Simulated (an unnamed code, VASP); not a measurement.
Ta2Si in VASP and in the unnamed code

```
Ta Si
1.0
    -3.13522    3.04903    2.53351
     3.09348   -3.04354    2.47573
     3.13037    3.03869   -2.52679
Ta Si
4 2
Direct
  0.65506 0.80065 0.51601
  0.82878 0.35081 0.16099
  0.38031 0.16845 0.51098
  0.17597 0.69160 0.84120
  0.26973 0.26048 0.98905
  0.77220 0.78476 0.99776
```

Change from the starting cell: ecut displaced: 600 eV.

Alike in both runs: task single point; functional PBEsol; k mesh 8 × 8 × 8; occupations gaussian, width 0.1 eV; no spin polarisation.

|  | VASP | unnamed code |
| --- | --- | --- |
| version | VASP 6.6.1 | unnamed code |
| potentials or method | VASP PAW PBE potentials, release 64 (Ta_pv, Si), cutoff 520 eV | scalar-relativistic, plane waves, PAW |
| valence electrons in the cell | 52 | 60 |

```csv
,VASP,unnamed code,unnamed code less VASP
gap on the k mesh at the Fermi level (eV),none,none,-
pressure (GPa),5.0,4.7,-0.32
"traceless stress, the component that is largest in VASP (GPa)",4.06,4.04,-0.016
rms of the force components (eV/Å),1.484,1.478,-0.0062
```

VASP's potentials were made for PBE, not for PBEsol. Atom by atom the forces differ by 0.008 eV/Å (rms over components). A gap of «none» marks a metal or a gap that the smearing closes. With one functional, cell and mesh, what is left measures potentials, basis and numerics. VASP's potentials hold 52 valence electrons a cell and the unnamed code's 60, so a difference there can come from the potentials and not from the codes.

Neither program's run includes spin-orbit coupling.

Time and hardware:

|  | VASP | unnamed code |
| --- | --- | --- |
| wall time | not given | 189 s |
| run on | 1 core | 1 thread |
| processor | Intel Xeon 6975P-C (Granite Rapids) | Intel Xeon at 2.5 GHz (Skylake/Cascade Lake) |
| launch command | `mpirun -np 1 vasp_std > vasp.out` | `dft run input.yaml --threads 1 --pin off --max-ram 2560MiB --backend cpu --events-out ev --progress --plain --runs-dir out` |

Each run was timed once on a host shared with other jobs, which can slow it. A time includes anything else that the run computed. The unnamed code was a development build. These times show the scale of the cost.
